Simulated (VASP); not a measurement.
A run of VASP 6.6.1 is set up as follows.

The input INCAR:

```
PREC     = Accurate       # precision mode
ENCUT    = 600            # plane-wave cutoff, eV
EDIFF    = 1E-6           # SCF threshold, eV
ISMEAR   = 0              # smearing method
SIGMA    = 0.05           # smearing width, eV
LREAL    = False          # projectors in reciprocal space
LASPH    = True           # aspherical terms in the spheres
NELM     = 200            # most SCF steps
ALGO     = Normal         # electronic algorithm
ISIF     = 2              # what is computed and relaxed
LWAVE    = False          # write WAVECAR
LCHARG   = True           # write CHGCAR
LMAXMIX  = 4              # l up to which the mixer works
LDAU     = True           # DFT+U
LDAUTYPE = 2            
LDAUL    = 2 -1           # shell
LDAUU    = 2 0            # U, eV
LDAUJ    = 0 0          
LDAUPRINT= 1            
GGA      = PE             # functional
LELF     = True           # ELF
LVHAR    = True         
NBANDS   = 14             # bands
GGA_COMPAT= False
```

The input KPOINTS:

```
regular mesh
0
Gamma
  10 10 10
```

The input POSCAR:

```
HfN
1.0
    0.0000000000      2.2590026142      2.2590026142
    2.2590026142      0.0000000000      2.2590026142
    2.2590026142      2.2590026142      0.0000000000
Hf N
1 1
Direct
    0.5000000000      0.5000000000      0.5000000000
    0.0000000000      0.0000000000      0.0000000000
```

Potentials or basis: VASP PAW PBE potentials, release 64 (Hf_pv, N).

Launch:

```sh
$ cat potpaw_PBE.64/Hf_pv/POTCAR potpaw_PBE.64/N/POTCAR > POTCAR
$ mpirun -np 1 vasp_std > vasp.out
```

(1) Predict the pressure.

(2) Estimate the band gap on the k mesh.

Results:

(1) 10.8 GPa.

(2) zero (an odd number of electrons rules out a gap without spin polarisation).

Caveat: the cell stands under pressure; spin-orbit coupling is left out, which moves the levels of the heavy elements; an odd number of electrons without spin polarisation forces a metal; a magnetic or distorted state may lie lower; U without spin polarisation on a metal has little footing.

Timing: the PBE+U single point behind this (2 atoms in its input) took 21 s on one MPI rank of Intel Xeon (Emerald Rapids). The host was shared, so the time is rough.
